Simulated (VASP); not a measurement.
# Te (P3_121) in VASP: further runs

The runs below take Te through electric field gradients, single point, with PBE.

Everything below comes from runs of VASP 6.6.1. Logs are shortened: lines on timing, memory, paths and dates and some standing lists are left out, and cuts for length are marked.

**1. The cell of the first run**

The structure is trigonal, space group P3_121 (No. 152). Conventional cell: a = 4.503 Å, b = 4.503 Å, c = 5.925 Å, α = 90.00°, β = 90.00°, γ = 120.00°. Te (site symmetry 2) has 6 Te at 2.80 to 3.55 Å within 3.7 Å.

**2. Electric field gradients, PBE (equal xx and yy strain of +1 %)**

INCAR

```
SYSTEM = Te
PREC = Accurate
ENCUT = 520
EDIFF = 1E-8
ISMEAR = -1
SIGMA = 0.08
LREAL = .FALSE.
LASPH = .TRUE.
NELM = 80
ALGO = Normal
ISIF = 2
LWAVE = .FALSE.
LCHARG = .FALSE.
GGA = PE
LEFG = .TRUE.
NBANDS = 16
```

KPOINTS

```
regular mesh
0
G
  9 9 6
  0 0 0
```

POSCAR

```
Te
1.0
    4.5025794533      0.0000000000      0.0000000000
   -2.2512897267      3.8993481891      0.0000000000
    0.0000000000      0.0000000000      5.9250000000
Te
3
Direct
    0.7450000000      0.0000000000      0.3333333333
    0.0000000000      0.7450000000      0.6666666667
    0.2550000000      0.2550000000      0.0000000000
```

Potentials or basis: VASP PAW PBE potentials, release 64 (Te).

Command:

```sh
cat potpaw_PBE.64/Te/POTCAR > POTCAR
mpirun -np 1 vasp_std > vasp.out
```

OUTCAR:

```text
SYSTEM = Te
   PREC = Accurate
   ENCUT = 520
   EDIFF = 1E-8
   ISMEAR = -1
   LREAL = .FALSE.
   LASPH = .TRUE.
   NELM = 80
   ISIF = 2
   GGA = PE

 ion  position               nearest neighbor table
   1  0.745  0.000  0.333-   3 2.80   2 2.80   3 3.55   3 3.55   2 3.55   2 3.55
   2  0.000  0.745  0.667-   3 2.80   1 2.80   3 3.55   3 3.55   1 3.55   1 3.55
   3  0.255  0.255  0.000-   1 2.80   2 2.80   2 3.55   1 3.55   1 3.55   2 3.55

  LATTYP: Found a hexagonal cell.
 ALAT       =     4.5025794533
 C/A-ratio  =     1.3159123701

  Lattice vectors:

 A1 = (   4.5025794533,   0.0000000000,   0.0000000000)
 A2 = (  -2.2512897267,   3.8993481891,   0.0000000000)
 A3 = (   0.0000000000,   0.0000000000,   5.9250000000)

Analysis of symmetry for initial positions (statically):
=====================================================================
 Subroutine PRICEL returns:
 Original cell was already a primitive cell.

 Routine SETGRP: Setting up the symmetry group for a
 hexagonal supercell.

 Subroutine GETGRP returns: Found  6 space group operations
 (whereof  2 operations were pure point group operations)
 out of a pool of 24 trial point group operations.

The static configuration has the point symmetry C_2 .
 The point group associated with its full space group is D_3 .

Analysis of symmetry for dynamics (positions and initial velocities):
=====================================================================
 Subroutine PRICEL returns:
 Original cell was already a primitive cell.

 Routine SETGRP: Setting up the symmetry group for a
 hexagonal supercell.

 Subroutine GETGRP returns: Found  6 space group operations
 (whereof  2 operations were pure point group operations)
 out of a pool of 24 trial point group operations.

The dynamic configuration has the point symmetry C_2 .
 The point group associated with its full space group is D_3 .

 Subroutine INISYM returns: Found  6 space group operations
 (whereof  2 operations are pure point group operations),
 and found     1 'primitive' translations

----------------------------------------------------------------------------------------

                                     Primitive cell

  volume of cell :     104.0260

  direct lattice vectors                    reciprocal lattice vectors
     4.502579453  0.000000000  0.000000000     0.222094915  0.128226559  0.000000000
    -2.251289727  3.899348189  0.000000000     0.000000000  0.256453118  0.000000000
     0.000000000  0.000000000  5.925000000     0.000000000  0.000000000  0.168776371

  length of vectors
     4.502579453  4.502579453  5.925000000     0.256453118  0.256453118  0.168776371

  position of ions in fractional coordinates (direct lattice)
     0.745000000  0.000000000  0.333333333
     1.000000000  0.745000000  0.666666667
     0.255000000  0.255000000  0.000000000

  ion indices of the primitive-cell ions
   primitive index   ion index
                 1           1
                 2           2
                 3           3

----------------------------------------------------------------------------------------

 KPOINTS: regular mesh

Automatic generation of k-mesh.
 Grid dimensions read from file:
 generate k-points for:    9    9    6

 Generating k-lattice:

  Cartesian coordinates                     Fractional coordinates (reciprocal lattice)
     0.024677213  0.014247395  0.000000000     0.111111111  0.000000000  0.000000000
     0.000000000  0.028494791  0.000000000     0.000000000  0.111111111  0.000000000
     0.000000000  0.000000000  0.028129395     0.000000000  0.000000000  0.166666667

  Length of vectors
     0.028494791  0.028494791  0.028129395

  Shift w.r.t. Gamma in fractional coordinates (k-lattice)
     0.000000000  0.000000000  0.000000000

 Subroutine IBZKPT returns following result:
 ===========================================

 Found     62 irreducible k-points:

 Following reciprocal coordinates:
            Coordinates               Weight
  0.000000  0.000000  0.000000      1.000000
  0.111111 -0.000000  0.000000      6.000000
  0.222222 -0.000000  0.000000      6.000000
  0.333333 -0.000000  0.000000      6.000000
  0.444444 -0.000000  0.000000      6.000000
  0.111111  0.111111  0.000000      6.000000
[... 16 lines left out ...]
  0.222222  0.111111  0.166667     12.000000
 -0.111111  0.333333  0.166667     12.000000
 [... further k-points ...]
   k-points           NKPTS =     62   k-points in BZ     NKDIM =     62   number of bands    NBANDS=     16
   number of dos      NEDOS =    301   number of ions     NIONS =      3
   total plane-waves  NPLWV =  62208
   dimension x,y,z NGX =    36 NGY =   36 NGZ =   48
   dimension x,y,z NGXF=    72 NGYF=   72 NGZF=   96
   ions per type =               3
   NGX,Y,Z   is equivalent  to a cutoff of  13.29, 13.29, 13.47 a.u.
   NGXF,Y,Z  is equivalent  to a cutoff of  26.58, 26.58, 26.94 a.u.
 SYSTEM =  Te
   PREC   = accura    normal or accurate (medium, high low for compatibility)
   ISTART =      0    job   : 0-new  1-cont  2-samecut
   ICHARG =      2    charge: 1-file 2-atom 10-const
   ISPIN  =      1    spin polarized calculation?
   LNONCOLLINEAR =      F non collinear calculations
   LSORBIT =      F    spin-orbit coupling
   LASPH  =      T    aspherical Exc in radial PAW
   ENCUT  =  520.0 eV  38.22 Ry    6.18 a.u.   8.37  8.37 11.02*2*pi/ulx,y,z
   NELM   =     80;   NELMIN=  2; NELMDL= -5     # of ELM steps
   EDIFF  = 0.1E-07   stopping-criterion for ELM
   LREAL  =      F    real-space projection
   EDIFFG = 0.1E-06   stopping-criterion for IOM
   NSW    =      0    number of steps for IOM
   IBRION =     -1    ionic relax: 0-MD 1-quasi-New 2-CG
   NFREE  =      0    steps in history (QN), initial steepest desc. (CG)
   ISIF   =      2    stress and relaxation
   ISYM   =      2    0-nonsym 1-usesym 2-fastsym
   POTIM  = 0.5000    time-step for ionic-motion
   TEBEG  =    0.0;   TEEND  =   0.0 temperature during run
   PSTRESS=    0.0 pullay stress
   NELECT =      18.0000    total number of electrons
   NUPDOWN=      -1.0000    fix difference up-down
   EMIN   =  10.00;   EMAX   =-10.00  energy-range for DOS
   EFERMI =   0.00;   METHOD = LEGACY
   ISMEAR =    -1;   SIGMA  =   0.08  broadening in eV -4-tet -1-fermi 0-gaus
   EFERMI_NEDOS =   21; number of points for ismear=-14 and -15
   IALGO  =     38    algorithm
   IMIX   =      4    mixing-type and parameters
     AMIX     =   0.40;   BMIX     =  1.00
     AMIX_MAG =   1.60;   BMIX_MAG =  1.00
  volume/ion in A,a.u.               =      34.68       234.00
  Fermi-wavevector in a.u.,A,eV,Ry     =   0.912260  1.723921 11.323006  0.832217
  Thomas-Fermi vector in A             =   2.036635
   LORBIT       =      0    0 simple, 1 ext, 2 COOP (PROOUT), +10 PAW based schemes
   GGA     = PE    functional components
   LHFCALC =     F    Hartree Fock is set to
   AEXX    =    0.0000 exact exchange contribution
   IVDW    =     0    specifies the selected vdW correction
   LEPSILON=     F    determine dielectric tensor
   LRPA    =     F    only Hartree local field effects (RPA)
 non-spin polarized calculation
  energy-cutoff  :      520.00
  volume of cell :      104.03
 maximum number of plane-waves:      2878
 NGX is ok and might be reduce to    36

 number of electron      17.9999999 magnetization

 Free energy of the ion-electron system (eV)
  ---------------------------------------------------
  ext. energy  EPLUGINS =         0.00000000
  ---------------------------------------------------
  free energy    TOTEN  =        -9.37984336 eV

  energy without entropy =       -9.37790914  energy(sigma->0) =       -9.37887625

 E-fermi :   5.8200     XC(G=0):  -8.9470

 val. band max:        5.6452965376   @ k =   0.3333   0.3333   0.5000
 cond. band min:       5.8456641696   @ k =   0.3333   0.3333   0.5000
 fundamental gap:      0.2003676319
 Fermi energy:         5.8199767985

 k-point     1 :       0.0000    0.0000    0.0000
  band No.  band energies     occupation
      1      -7.9513      2.00000
      2      -4.6114      2.00000
      3      -4.6114      2.00000
      4       2.5658      2.00000
      5       2.7992      2.00000
      6       2.7992      2.00000
[... 8 lines left out ...]
     15      11.4238      0.00000
     16      12.0985      0.00000
[... 419 lines left out ...]
 k-point    24 :      -0.1111    0.3333    0.1667
  band No.  band energies     occupation
      1      -7.3894      2.00000
      2      -5.3760      2.00000
      3      -4.0650      2.00000
      4       1.1590      2.00000
      5       1.5765      2.00000
      6       2.6201      2.00000
[... 8 lines left out ...]
     15      12.2508      0.00000
     16      12.5955      0.00000

 [... further k-points ...]
[... 5 lines left out ...]
  --------------------------------------------------------------------------------------
  -------------------------------------------------------------------------------------
  Total        1.2917184      1.2917184      1.8573730     -0.0000000      0.0000000     -0.0000000
  in kB       19.8946662     19.8946662     28.6067120     -0.0000000      0.0000000     -0.0000000
  external PRESSURE =      22.7986815 kB  Pullay stress =       0.0000000 kB

 VOLUME and BASIS-vectors are now :
 -----------------------------------------------------------------------------
  energy-cutoff  :      520.00
  volume of cell :      104.03
      direct lattice vectors                 reciprocal lattice vectors
     4.502579453  0.000000000  0.000000000     0.222094915  0.128226559  0.000000000
    -2.251289727  3.899348189  0.000000000     0.000000000  0.256453118  0.000000000
     0.000000000  0.000000000  5.925000000     0.000000000  0.000000000  0.168776371

 POSITION                                       TOTAL-FORCE (eV/Angst)
 -----------------------------------------------------------------------------------
      3.35442      0.00000      1.97500        -0.511308      0.000000      0.000000
     -1.67721      2.90501      3.95000         0.255654     -0.442806      0.000000
      0.57408      0.99433      0.00000         0.255654      0.442806      0.000000
 -----------------------------------------------------------------------------------
    total drift:                                0.000000      0.000000     -0.000000

  FREE ENERGIE OF THE ION-ELECTRON SYSTEM (eV)
  ---------------------------------------------------
  free  energy   TOTEN  =        -9.3798433632 eV

  energy  without entropy=       -9.3779091402  energy(sigma->0) =       -9.37887625

 Electric field gradients (V/A^2)
---------------------------------------------------------------------
 ion       V_xx      V_yy      V_zz      V_xy      V_xz      V_yz
---------------------------------------------------------------------
   1     186.899  -414.938   228.039     0.000    -0.000  -355.104
   2    -264.479    36.440   228.039  -260.603   307.529   177.552
   3    -264.479    36.440   228.039   260.603  -307.529   177.552
---------------------------------------------------------------------

 Electric field gradients after diagonalization (V/A^2)
 (convention: |V_zz| > |V_xx| > |V_yy|)
----------------------------------------------------------------------
 ion       V_xx      V_yy      V_zz     asymmetry (V_yy - V_xx)/ V_zz
----------------------------------------------------------------------
   1     385.563   186.899  -572.463       0.347
   2     385.563   186.899  -572.463       0.347
   3     385.563   186.900  -572.463       0.347
----------------------------------------------------------------------

           NMR quadrupolar parameters

 Cq : quadrupolar parameter    Cq=e*Q*V_zz/h
 eta: asymmetry parameters     (V_yy - V_xx)/ V_zz
 Q  : nuclear electric quadrupole moment in mb (millibarn)
----------------------------------------------------------------------
 ion       Cq(MHz)       eta       Q (mb)
----------------------------------------------------------------------
   1      -1.384       0.347       1.000
   2      -1.384       0.347       1.000
   3      -1.384       0.347       1.000
----------------------------------------------------------------------
```

Run time: 49 s. Hardware: 1 thread of Intel Xeon Platinum 8488C (Sapphire Rapids), shared host; peak memory 0.27 GiB.

Results:

```
Free energy                             : -9.3798 eV
Pressure                                : 2.3 GPa
Largest force                           : 0.511 eV/Å
Band gap on the k mesh                  : 0.20 eV
Largest electric field gradient by atom : Te -572.5 V/Å²
```

Forces on the atoms (eV/Å):
```
Te  -0.511  0.000  0.000
Te   0.256 -0.443  0.000
Te   0.256  0.443  0.000
```

Electric field gradients, principal values (V/Å²):
```
atom    least   middle  greatest (by size)
1 Te  186.899  385.563            -572.463
2 Te  186.899  385.563            -572.463
3 Te  186.900  385.563            -572.463
```

Caveat: the cell differs from its parent crystal (equal xx and yy strain of +1 %); without QUAD_EFG the Cq values of the log hold for a quadrupole moment of 1 mb, not for the nuclei; spin-orbit coupling is left out, which moves the levels of the heavy elements. A k mesh can miss the band edges.

**3. Single point, PBE**

This run uses another cell than the first one, of 33.99 Å³/atom.

POSCAR

```
Te
1.0
    4.4579994587      0.0000000000      0.0000000000
   -2.2289997294      3.8607407813      0.0000000000
    0.0000000000      0.0000000000      5.9250000000
Te
3
Direct
    0.7450000000      0.0000000000      0.3333333333
    0.0000000000      0.7450000000      0.6666666667
    0.2550000000      0.2550000000      0.0000000000
```

INCAR.step1

```
  PREC = Accurate
  ENCUT = 520
  EDIFF = 1E-6
  ISMEAR = -1
  SIGMA = 0.08
  LREAL = F
  LASPH = T
  NELM = 100
  ALGO = Normal
  ISIF = 2
  LWAVE = F
  LCHARG = T
  GGA = PE
  NBANDS = 16
```

KPOINTS.step1

```
regular mesh
0
Gamma
  9 9 6
```

INCAR.step2

```
  PREC = Accurate
  ENCUT = 520
  EDIFF = 1E-6
  ISMEAR = -5
  SIGMA = 0.08
  LREAL = F
  LASPH = T
  NELM = 100
  ALGO = Normal
  ISIF = 2
  LWAVE = F
  LCHARG = F
  GGA = PE
  LORBIT = 11
  NBANDS = 16
  NEDOS = 2001
  ICHARG = 11
```

KPOINTS.step2

```
regular mesh
0
Gamma
  14 14 9
```

Potentials or basis: VASP PAW PBE potentials, release 64 (Te).

Command:

```sh
cat potpaw_PBE.64/Te/POTCAR > POTCAR
cp INCAR.step1 INCAR
cp KPOINTS.step1 KPOINTS
mpirun -np 1 vasp_std > vasp.out
cp INCAR.step2 INCAR
cp KPOINTS.step2 KPOINTS
mpirun -np 1 vasp_std > vasp.out
```

It took 3.9 min on 1 thread of Intel Xeon Platinum 8259CL at 2.50GHz (Skylake/Cascade Lake), shared host; peak memory 0.39 GiB.

The run converged. Its results:

| Item | Value |
| --- | --- |
| Valence electrons inside the program's atomic spheres | Te 3.32 |

Levels at points of the mesh, in eV from the valence-band top:
```tsv
k point	band 7	band 8	band 9	band 10	band 11	band 12
(0.00, 0.00, 0.00)	-1.60	-1.60	-0.57	1.14	1.14	1.83
(0.50, 0.00, 0.00)	-3.37	-1.21	-0.85	1.11	1.29	3.21
```

Caveat: spin-orbit coupling is left out, which moves the levels of the heavy elements.
